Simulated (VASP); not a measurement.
Write the native input for VASP 6.6.1 that does the following.

```
Task                   : single point
Functional             : PBE
Potentials or basis    : VASP PAW PBE potentials, release 64 (Pa, S)
Cutoff                 : 520 eV
k mesh                 : 4 × 4 × 4
Occupations            : gaussian, width 0.05 eV
Spin                   : collinear spin
Starting moments       : [2.0, 2.0, 0.0, 0.0] μB
Hubbard terms          : Pa f U = 3.0 eV
Dipole correction      : no
Further INCAR settings : ALGO = Fast; EDIFF = 1e-07; NBANDS = 31
```

The structure of PaS lies in POSCAR:

```
PaS
1.0
    4.5983857595      0.0000000000      0.0000000000
    0.0000000000      4.5983857595      0.0000000000
    0.0000000000      0.0000000000      5.7250010466
Pa S
2 2
Direct
    0.0000000000      0.5000000000      0.0000000000
    0.5000000000      0.0000000000      0.5000000000
    0.0000000000      0.0000000000      0.2500000000
    0.0000000000      0.0000000000      0.7500000000
```

One way to write it, as run:

INCAR

```
PREC = Accurate
ENCUT = 520
EDIFF = 1E-7
ISMEAR = 0
SIGMA = 0.05
LREAL = False
LASPH = True
NELM = 150
ALGO = Fast
ISIF = 2
LWAVE = False
LCHARG = False
ISPIN = 2
MAGMOM = 2 2 0 0
LORBIT = 11
LMAXMIX = 6
LDAU = True
LDAUTYPE = 2
LDAUL = 3 -1
LDAUU = 3 0
LDAUJ = 0 0
LDAUPRINT = 1
GGA = PE
NBANDS = 31
```

KPOINTS

```
regular mesh
0
Gamma
  4 4 4
```

Potentials or basis: VASP PAW PBE potentials, release 64 (Pa, S).

Command:

```console
$ cat potpaw_PBE.64/Pa/POTCAR potpaw_PBE.64/S/POTCAR > POTCAR
$ mpirun -np 1 vasp_std > vasp.out
```

It gave:

The pressure is 2.6 GPa, the net moment is 2.57 μB per cell and the site moments are Pa +1.13; S -0.04 μB. The valence electrons inside the program's atomic spheres are Pa 10.45; S 3.82.

Caveat: the stress differs along the axes, from -1 to 11 GPa.

It took 8.4 min on 1 thread of Intel(R) Xeon(R) Platinum 8375C CPU @ 2.90GHz (Ice Lake), on a shared host, peak memory 0.36 GiB.
